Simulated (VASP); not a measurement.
# ZrTeSe in VASP: further runs, part 2 of 2

VASP 6.6.1. Earlier steps stand in the parts before.

### 3 Single point, LDA

The input, INCAR:

```
PREC = Accurate
ENCUT = 520
EDIFF = 1E-6
ISMEAR = -1
SIGMA = 0.02
LREAL = F
LASPH = T
NELM = 80
ALGO = Normal
ISIF = 2
LWAVE = F
LCHARG = F
LDIPOL = T
IDIPOL = 3
DIPOL = 0.5 0.5 0.290
GGA = CA
NBANDS = 19
```

The input, KPOINTS:

```
Automatic mesh
0
Gamma
  12 12 1
```

The input, POSCAR:

```
ZrTeSe
1.0
    3.9220401623      0.0000000000      0.0000000000
   -1.9610200811      3.3965864153      0.0000000000
    0.0000000000      0.0000000000     31.0863133048
Zr Se Te
1 1 1
Direct
    0.0000000000      0.0000000000      0.2937718233
    0.3333333333      0.6666666667      0.3404670548
    0.6666666667      0.3333333333      0.2343105616
```

Potentials or basis: VASP PAW LDA potentials, release 64 (Zr_sv, Se, Te).

Command:

```console
> cat potpaw_LDA.64/Zr_sv/POTCAR potpaw_LDA.64/Se/POTCAR potpaw_LDA.64/Te/POTCAR > POTCAR
> mpirun -np 1 vasp_std > vasp.out
```

OUTCAR:

```text
PREC = Accurate
   ENCUT = 520
   EDIFF = 1E-6
   ISMEAR = -1
   LREAL = F
   LASPH = T
   NELM = 80
   ISIF = 2
   GGA = CA

 ion  position               nearest neighbor table
   1  0.000  0.000  0.294-   2 2.69   2 2.69   2 2.69   3 2.92   3 2.92   3 2.92
   2  0.333  0.667  0.340-   1 2.69   1 2.69   1 2.69
   3  0.667  0.333  0.234-   1 2.92   1 2.92   1 2.92

  LATTYP: Found a hexagonal cell.
 ALAT       =     3.9220401623
 C/A-ratio  =     7.9260568527

  Lattice vectors:

 A1 = (   3.9220401623,   0.0000000000,   0.0000000000)
 A2 = (  -1.9610200811,   3.3965864153,   0.0000000000)
 A3 = (   0.0000000000,   0.0000000000,  31.0863133048)

Analysis of symmetry for initial positions (statically):
=====================================================================
 Subroutine PRICEL returns:
 Original cell was already a primitive cell.

 Routine SETGRP: Setting up the symmetry group for a
 hexagonal supercell.

 Subroutine GETGRP returns: Found  6 space group operations
 (whereof  6 operations were pure point group operations)
 out of a pool of 24 trial point group operations.

The static configuration has the point symmetry C_3v.

Analysis of symmetry for dynamics (positions and initial velocities):
=====================================================================
 Subroutine PRICEL returns:
 Original cell was already a primitive cell.

 Routine SETGRP: Setting up the symmetry group for a
 hexagonal supercell.

 Subroutine GETGRP returns: Found  6 space group operations
 (whereof  6 operations were pure point group operations)
 out of a pool of 24 trial point group operations.

The dynamic configuration has the point symmetry C_3v.

 Subroutine INISYM returns: Found  6 space group operations
 (whereof  6 operations are pure point group operations),
 and found     1 'primitive' translations

----------------------------------------------------------------------------------------

                                     Primitive cell

  volume of cell :     414.1178

  direct lattice vectors                    reciprocal lattice vectors
     3.922040162  0.000000000  0.000000000     0.254969342  0.147206618  0.000000000
    -1.961020081  3.396586415  0.000000000     0.000000000  0.294413237  0.000000000
     0.000000000  0.000000000 31.086313305     0.000000000  0.000000000  0.032168498

  length of vectors
     3.922040162  3.922040162 31.086313305     0.294413237  0.294413237  0.032168498

  position of ions in fractional coordinates (direct lattice)
     0.000000000  0.000000000  0.293771823
     0.333333333  0.666666667  0.340467055
     0.666666667  0.333333333  0.234310562

  ion indices of the primitive-cell ions
   primitive index   ion index
                 1           1
                 2           2
                 3           3

----------------------------------------------------------------------------------------

 KPOINTS: Automatic mesh

Automatic generation of k-mesh.
 Grid dimensions read from file:
 generate k-points for:   12   12    1

 Generating k-lattice:

  Cartesian coordinates                     Fractional coordinates (reciprocal lattice)
     0.021247445  0.012267218  0.000000000     0.083333333  0.000000000  0.000000000
     0.000000000  0.024534436  0.000000000     0.000000000  0.083333333  0.000000000
     0.000000000  0.000000000  0.032168498     0.000000000  0.000000000  1.000000000

  Length of vectors
     0.024534436  0.024534436  0.032168498

  Shift w.r.t. Gamma in fractional coordinates (k-lattice)
     0.000000000  0.000000000  0.000000000

 Subroutine IBZKPT returns following result:
 ===========================================

 Found     19 irreducible k-points:

 Following reciprocal coordinates:
            Coordinates               Weight
  0.000000  0.000000  0.000000      1.000000
  0.083333 -0.000000  0.000000      6.000000
  0.166667 -0.000000  0.000000      6.000000
  0.250000 -0.000000  0.000000      6.000000
  0.333333 -0.000000  0.000000      6.000000
  0.416667 -0.000000  0.000000      6.000000
[... 11 lines left out ...]
  0.333333  0.250000  0.000000     12.000000
  0.333333  0.333333  0.000000      2.000000
   k-points           NKPTS =     19   k-points in BZ     NKDIM =     19   number of bands    NBANDS=     19
   number of dos      NEDOS =    301   number of ions     NIONS =      3
   total plane-waves  NPLWV = 216000
   dimension x,y,z NGX =    30 NGY =   30 NGZ =  240
   dimension x,y,z NGXF=    60 NGYF=   60 NGZF=  480
   ions per type =               1   1   1
   NGX,Y,Z   is equivalent  to a cutoff of  12.72, 12.72, 12.83 a.u.
   NGXF,Y,Z  is equivalent  to a cutoff of  25.43, 25.43, 25.67 a.u.
 SYSTEM =  unknown system
   PREC   = accura    normal or accurate (medium, high low for compatibility)
   ISTART =      0    job   : 0-new  1-cont  2-samecut
   ICHARG =      2    charge: 1-file 2-atom 10-const
   ISPIN  =      1    spin polarized calculation?
   LNONCOLLINEAR =      F non collinear calculations
   LSORBIT =      F    spin-orbit coupling
   LASPH  =      T    aspherical Exc in radial PAW
   ENCUT  =  520.0 eV  38.22 Ry    6.18 a.u.   7.29  7.29 57.80*2*pi/ulx,y,z
   NELM   =     80;   NELMIN=  2; NELMDL= -5     # of ELM steps
   EDIFF  = 0.1E-05   stopping-criterion for ELM
   LREAL  =      F    real-space projection
   EDIFFG = 0.1E-04   stopping-criterion for IOM
   NSW    =      0    number of steps for IOM
   IBRION =     -1    ionic relax: 0-MD 1-quasi-New 2-CG
   NFREE  =      0    steps in history (QN), initial steepest desc. (CG)
   ISIF   =      2    stress and relaxation
   ISYM   =      2    0-nonsym 1-usesym 2-fastsym
   POTIM  = 0.5000    time-step for ionic-motion
   TEBEG  =    0.0;   TEEND  =   0.0 temperature during run
   PSTRESS=    0.0 pullay stress
   NELECT =      24.0000    total number of electrons
   NUPDOWN=      -1.0000    fix difference up-down
   EMIN   =  10.00;   EMAX   =-10.00  energy-range for DOS
   EFERMI =   0.00;   METHOD = LEGACY
   ISMEAR =    -1;   SIGMA  =   0.02  broadening in eV -4-tet -1-fermi 0-gaus
   EFERMI_NEDOS =   21; number of points for ismear=-14 and -15
   IALGO  =     38    algorithm
   IMIX   =      4    mixing-type and parameters
     AMIX     =   0.40;   BMIX     =  1.00
     AMIX_MAG =   1.60;   BMIX_MAG =  1.00
  volume/ion in A,a.u.               =     138.04       931.54
  Fermi-wavevector in a.u.,A,eV,Ry     =   0.633535  1.197208  5.460924  0.401367
  Thomas-Fermi vector in A             =   1.697224
   LORBIT       =      0    0 simple, 1 ext, 2 COOP (PROOUT), +10 PAW based schemes
   GGA     = CA    functional components
   LHFCALC =     F    Hartree Fock is set to
   AEXX    =    0.0000 exact exchange contribution
   IVDW    =     0    specifies the selected vdW correction
   LEPSILON=     F    determine dielectric tensor
   LRPA    =     F    only Hartree local field effects (RPA)
 non-spin polarized calculation
  energy-cutoff  :      520.00
  volume of cell :      414.12
 maximum number of plane-waves:     11221
 NGX is ok and might be reduce to    30
   NGX = 15   NGY = 15   NGZ =115

 dipolmoment           0.000000      0.000000      0.000317 electrons x Angstroem

 number of electron      23.9999999 magnetization

 dipolmoment           0.000000      0.000000     -0.001625 electrons x Angstroem

 Free energy of the ion-electron system (eV)
  ---------------------------------------------------
  ext. energy  EPLUGINS =         0.00000000
  ---------------------------------------------------
  free energy    TOTEN  =       -20.33133828 eV

  energy without entropy =      -20.33008963  energy(sigma->0) =      -20.33071395

 E-fermi :  -2.9581     XC(G=0):  -2.3469

 val. band max:       -3.2371848690   @ k =   0.0833  -0.0000   0.0000
 cond. band min:      -2.9503106482   @ k =   0.5000  -0.0000   0.0000
 fundamental gap:      0.2868742209
 Fermi energy:        -2.9581145322

 k-point     1 :       0.0000    0.0000    0.0000
  band No.  band energies     occupation
      1     -52.5396      2.00000
      2     -30.7106      2.00000
      3     -30.6552      2.00000
      4     -30.6552      2.00000
      5     -16.1468      2.00000
      6     -14.1438      2.00000
[... 395 lines left out ...]
      6     -13.2602      2.00000
[... 11 lines left out ...]
     18       2.7485      0.00000
     19       3.7422      0.00000

------------------------ aborting loop because EDIFF is reached ----------------------------------------

 vacuum level on the upper side and lower side of the slab       (xc-potential included)        -0.017         0.004

  FORCE on cell =-STRESS in cart. coord.  units (eV):
  Direction    XX          YY          ZZ          XY          YZ          ZX
  --------------------------------------------------------------------------------------
  -------------------------------------------------------------------------------------
  Total       -2.4851163     -2.4851163     -1.1224471     -0.0000000      0.0000000      0.0000000
  in kB       -9.6146479     -9.6146479     -4.3426272     -0.0000000      0.0000000      0.0000000
  external PRESSURE =      -7.8573076 kB  Pullay stress =       0.0000000 kB

 VOLUME and BASIS-vectors are now :
 -----------------------------------------------------------------------------
  energy-cutoff  :      520.00
  volume of cell :      414.12
      direct lattice vectors                 reciprocal lattice vectors
     3.922040162  0.000000000  0.000000000     0.254969342  0.147206618  0.000000000
    -1.961020081  3.396586415  0.000000000     0.000000000  0.294413237  0.000000000
     0.000000000  0.000000000 31.086313305     0.000000000  0.000000000  0.032168498

 POSITION                                       TOTAL-FORCE (eV/Angst)
 -----------------------------------------------------------------------------------
      0.00000      0.00000      9.13228         0.000000     -0.000000      0.127507
     -0.00000      2.26439     10.58387        -0.000000     -0.000000     -0.408098
      1.96102      1.13220      7.28385        -0.000000      0.000000      0.280591
 -----------------------------------------------------------------------------------
    total drift:                               -0.000000      0.000000     -0.000416

  FREE ENERGIE OF THE ION-ELECTRON SYSTEM (eV)
  ---------------------------------------------------
  free  energy   TOTEN  =       -20.3313382760 eV

  energy  without entropy=      -20.3300896266  energy(sigma->0) =      -20.33071395

 vacuum level on the upper side and lower side of the slab         2.172         2.194
```

It took 2.7 min on 1 thread of Intel Xeon 6975P-C (Granite Rapids), shared host; peak memory 0.49 GiB.

What came out:

```
Free energy            : -20.3313 eV
Largest force          : 0.408 eV/Å
Band gap on the k mesh : zero (band 12 reaches -2.87 eV, above the bottom of band 13 at -2.95 eV)
```

Forces on the atoms (eV/Å):
```
Zr   0.000  0.000  0.128
Se   0.000  0.000 -0.408
Te   0.000  0.000  0.281
```

Levels at points of the mesh, in eV from the Fermi level:
```tsv
k point	band 8	band 9	band 10	band 11	band 12	band 13	band 14	band 15	band 16	band 17
(0.00, 0.00, 0.00)	-2.93	-2.93	-1.55	0.09	0.09	0.51	0.51	1.12	3.64	3.91
(0.50, 0.00, 0.00)	-3.58	-2.86	-2.84	-1.83	-1.15	0.01	1.82	2.08	3.97	4.02
```

Caveat: spin-orbit coupling is left out, which moves the levels of the heavy elements.

### 4 Single point, r2SCAN

POSCAR is that of step 3.

The input, INCAR.step1:

```
PREC = Accurate ; ENCUT = 520
ISMEAR = -1 ; SIGMA = 0.02
LREAL = F ; LASPH = T
NELM = 80 ; LDIPOL = T
IDIPOL = 3 ; DIPOL = 0.5 0.5 0.290
NBANDS = 19 ; GGA = PE
ALGO = Normal ; EDIFF = 1E-4
LWAVE = T ; LCHARG = F
```

The input, INCAR.step2:

```
PREC = Accurate ; ENCUT = 520
EDIFF = 1E-6 ; ISMEAR = -1
SIGMA = 0.02 ; LREAL = F
LASPH = T ; NELM = 80
ALGO = Normal ; ISIF = 2
LWAVE = F ; LCHARG = F
LDIPOL = T ; IDIPOL = 3
DIPOL = 0.5 0.5 0.290 ; METAGGA = R2SCAN
LMIXTAU = T ; NBANDS = 19
ISTART = 1
```

KPOINTS is that of step 3.

Potentials or basis: VASP PAW PBE potentials, release 64 (Zr_sv, Se, Te).

Command:

```console
> cat potpaw_PBE.64/Zr_sv/POTCAR potpaw_PBE.64/Se/POTCAR potpaw_PBE.64/Te/POTCAR > POTCAR
> cp INCAR.step1 INCAR
> mpirun -np 1 vasp_std > vasp.out
> cp INCAR.step2 INCAR
> mpirun -np 1 vasp_std > vasp.out
```

OUTCAR:

```text
PREC = Accurate
   ENCUT = 520
   EDIFF = 1E-6
   ISMEAR = -1
   LREAL = F
   LASPH = T
   NELM = 80
   ISIF = 2
   METAGGA = R2SCAN
   ISTART = 1

 ion  position               nearest neighbor table
   1  0.000  0.000  0.294-   2 2.69   2 2.69   2 2.69   3 2.92   3 2.92   3 2.92
   2  0.333  0.667  0.340-   1 2.69   1 2.69   1 2.69
   3  0.667  0.333  0.234-   1 2.92   1 2.92   1 2.92

  LATTYP: Found a hexagonal cell.
 ALAT       =     3.9220401623
 C/A-ratio  =     7.9260568527

[... 607 lines left out ...]
  FORCE on cell =-STRESS in cart. coord.  units (eV):
  Direction    XX          YY          ZZ          XY          YZ          ZX
  --------------------------------------------------------------------------------------
  -------------------------------------------------------------------------------------
  Total        0.0212167      0.0212167      0.0269837      0.0000000      0.0000000      0.0000000
  in kB        0.0820851      0.0820851      0.1043969      0.0000000      0.0000000      0.0000000
  external PRESSURE =       0.0895224 kB  Pullay stress =       0.0000000 kB

 VOLUME and BASIS-vectors are now :
 -----------------------------------------------------------------------------
  energy-cutoff  :      520.00
  volume of cell :      414.12
      direct lattice vectors                 reciprocal lattice vectors
     3.922040162  0.000000000  0.000000000     0.254969342  0.147206618  0.000000000
    -1.961020081  3.396586415  0.000000000     0.000000000  0.294413237  0.000000000
     0.000000000  0.000000000 31.086313305     0.000000000  0.000000000  0.032168498

 POSITION                                       TOTAL-FORCE (eV/Angst)
 -----------------------------------------------------------------------------------
      0.00000      0.00000      9.13228         0.000000      0.000000      0.010129
     -0.00000      2.26439     10.58387         0.000000      0.000000      0.005323
      1.96102      1.13220      7.28385        -0.000000      0.000000     -0.015452
 -----------------------------------------------------------------------------------
    total drift:                                0.000000      0.000000     -0.000714

  FREE ENERGIE OF THE ION-ELECTRON SYSTEM (eV)
  ---------------------------------------------------
  free  energy   TOTEN  =       -66.3774428813 eV

  energy  without entropy=      -66.3773911473  energy(sigma->0) =      -66.37741701

 vacuum level on the upper side and lower side of the slab         2.153         2.193
```

OSZICAR.step1:

```text
N       E                     dE             d eps       ncg     rms          rms(c)
DAV:   1     0.162547345727E+03    0.16255E+03   -0.92939E+03   890   0.884E+02
DAV:   2    -0.944866232458E-01   -0.16264E+03   -0.15845E+03  1021   0.194E+02
DAV:   3    -0.189059087765E+02   -0.18811E+02   -0.18759E+02  1240   0.611E+01
DAV:   4    -0.199352062851E+02   -0.10293E+01   -0.10260E+01  1132   0.112E+01
DAV:   5    -0.199581909658E+02   -0.22985E-01   -0.22963E-01  1121   0.202E+00    0.122E+01
DAV:   6    -0.185991119925E+02    0.13591E+01   -0.55830E+00   801   0.115E+01    0.557E+00
DAV:   7    -0.185375918391E+02    0.61520E-01   -0.80115E-01   907   0.404E+00    0.229E+00
DAV:   8    -0.185232520382E+02    0.14340E-01   -0.16229E-01   953   0.196E+00    0.795E-01
DAV:   9    -0.185220803429E+02    0.11717E-02   -0.17030E-02   947   0.768E-01    0.268E-01
DAV:  10    -0.185212192106E+02    0.86113E-03   -0.17278E-03  1030   0.291E-01    0.123E-01
DAV:  11    -0.185208460115E+02    0.37320E-03   -0.55699E-04   977   0.119E-01    0.611E-02
DAV:  12    -0.185207210653E+02    0.12495E-03   -0.21700E-04   745   0.592E-02    0.241E-02
DAV:  13    -0.185206776130E+02    0.43452E-04   -0.23410E-04   817   0.592E-02
   1 F= -.18520678E+02 E0= -.18520007E+02  d E =-.134111E-02
```

It took 11 min on 1 thread of Intel Xeon 6975P-C (Granite Rapids), shared host; peak memory 0.65 GiB.

Results:

| Property | Result |
| --- | --- |
| Free energy | -66.3774 eV |
| Largest force | 0.015 eV/Å |
| Band gap on the k mesh | 0.21 eV, indirect (least direct gap 0.70 eV) |

Forces in eV/Å, atoms in the order of the input:
```
Zr   0.000  0.000  0.010
Se   0.000  0.000  0.005
Te   0.000  0.000 -0.015
```

Caveat: the PAW data sets were made with another functional, which shifts forces and pressure a little; spin-orbit coupling is left out, which moves the levels of the heavy elements.

### 5 The runs side by side

```tsv
level	potentials or basis	gap on the mesh (eV)	largest force (eV/Å)
PBE	VASP PAW PBE potentials, release 64 (Zr_sv, Se, Te)	none	0.22
LDA	VASP PAW LDA potentials, release 64 (Zr_sv, Se, Te)	none	0.41
r2SCAN	VASP PAW PBE potentials, release 64 (Zr_sv, Se, Te)	0.21	0.02
```

Alike in all rows: task single point; no spin polarisation; cell a = 3.922, b = 3.922, c = 31.086 Å, angles 90.0, 90.0, 120.0°, 3 atoms; k mesh 12 × 12 × 1; cutoff (eV) 520; smearing fermi-dirac 0.02 eV.

Caveats: spin-orbit coupling is left out, which moves the levels of the heavy elements; the PAW data sets were made with another functional, which shifts forces and pressure a little (some runs).

Absolute energies hang on the potentials; compare differences alone.
